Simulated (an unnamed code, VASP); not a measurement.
Al3Ni2 in VASP and in the unnamed code

```
CELL_PARAMETERS angstrom
3.90655 0.00000 0.00000
-1.95328 3.38317 0.00000
0.00000 0.00000 5.10460
ATOMIC_POSITIONS crystal
Al 0.00000 0.00000 0.00000
Al 0.33333 0.66667 0.64844
Al 0.66667 0.33333 0.35156
Ni 0.33333 0.66667 0.14621
Ni 0.66667 0.33333 0.85379
```

Change from the starting cell: strain -0.025 along x and y, +0.050 along z, atoms carried along.

Alike in both runs: task single point; functional r2SCAN; k mesh 12 × 12 × 10; occupations gaussian, width 0.15 eV; no spin polarisation.

|  | VASP | unnamed code |
| --- | --- | --- |
| version | VASP 6.6.1 | unnamed code |
| potentials or method | VASP PAW PBE potentials, release 64 (Al, Ni) | scalar-relativistic, plane waves, PAW |
| plane-wave cutoff (eV) | 520 | 500 |
| valence electrons in the cell | 29 | 45 |

```tsv
	VASP	unnamed code	unnamed code less VASP
gap on the k mesh at the Fermi level (eV)	none	none	-
pressure (GPa)	0.3	0.5	+0.21
traceless stress, the component that is largest in VASP (GPa)	-10.20	-10.30	-0.098
rms of the force components (eV/Å)	0.068	0.061	-0.0067
```

VASP's potentials were made for PBE, not for r2SCAN. Atom by atom the forces differ by 0.008 eV/Å (rms over components). A gap of «none» marks a metal or a gap that the smearing closes. With one functional, cell and mesh, what is left measures potentials, basis and numerics. VASP's potentials hold 29 valence electrons a cell and the unnamed code's 45, so a difference there can come from the potentials and not from the codes.

Time and hardware:

- unnamed code: 42 s of wall time on 2 threads of an AMD EPYC (Zen 3), started by `dft run input.yaml --threads 2 --pin off --max-ram 5120MiB --backend cpu --events-out ev --progress --plain --runs-dir out`.

Each time is that of a single run on a shared host, so it is rough. A time includes anything else that the run computed. The unnamed code was a development build.
